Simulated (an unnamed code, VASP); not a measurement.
## Nb2PdSe5 in VASP and in the unnamed code

```
Nb Pd Se
1.0
     6.91537    0.20319    0.09450
    -3.28275    5.67500   -0.08758
     0.09357   -0.04649    7.14728
Nb Pd Se
2 1 5
Direct
  0.28339 0.66878 0.75367
  0.71898 0.38325 0.75047
  0.00388 0.88109 0.81232
  0.30969 0.69250 0.43573
  0.68198 0.36570 0.43392
  0.38344 0.05459 0.91162
  0.00022 0.28277 0.87620
  0.61843 0.67131 0.90280
```

Change from the starting cell: cell x1, atoms moved at random (sigma 0.05 Å) and cell strained at random (1.5 %), then relaxed without symmetry.

Alike in both runs: functional PBE; k mesh 3 × 3 × 2; occupations gaussian, width 0.1 eV; no spin polarisation.

The unnamed code relaxed the structure, and its values are those at the end. VASP's run is a single point on that final structure, the one shown.

|  | VASP | unnamed code |
| --- | --- | --- |
| version | VASP 6.6.1 | unnamed code |
| potentials or method | VASP PAW PBE potentials, release 64 (Nb_sv, Pd, Se) | scalar-relativistic, plane waves, PAW |
| plane-wave cutoff (eV) | 520 | 420 |
| valence electrons in the cell | 66 | 124 |

|  | VASP | unnamed code | unnamed code less VASP |
| --- | --- | --- | --- |
| gap on the k mesh at the Fermi level (eV) | 0.79 | 0.80 | +0.006 |
| least direct gap on the mesh (eV) | 0.89 | 0.90 | +0.003 |
| pressure (GPa) | 0.0 | 0.0 | +0.02 |
| rms of the force components (eV/Å) | 0.008 | 0.009 | +0.0012 |

VASP's potentials hold 66 valence electrons a cell and the unnamed code's 124, so a difference there can come from the potentials and not from the codes.

The k mesh is coarse, so the values compare programs but aren't converged.

How long it took:

- unnamed code: 5.1 min of wall time on 1 thread of an Intel Xeon Platinum 8375C (Ice Lake), started by `dft run input.yaml --threads 1 --pin off --max-ram 2560MiB --backend cpu --events-out ev --progress --plain --runs-dir out`.

Each time is that of a single run on a host shared with other jobs, which can slow it. The unnamed code's time covers its whole relaxation, of 15 steps. The unnamed code was a development build. These times show the scale of the cost.
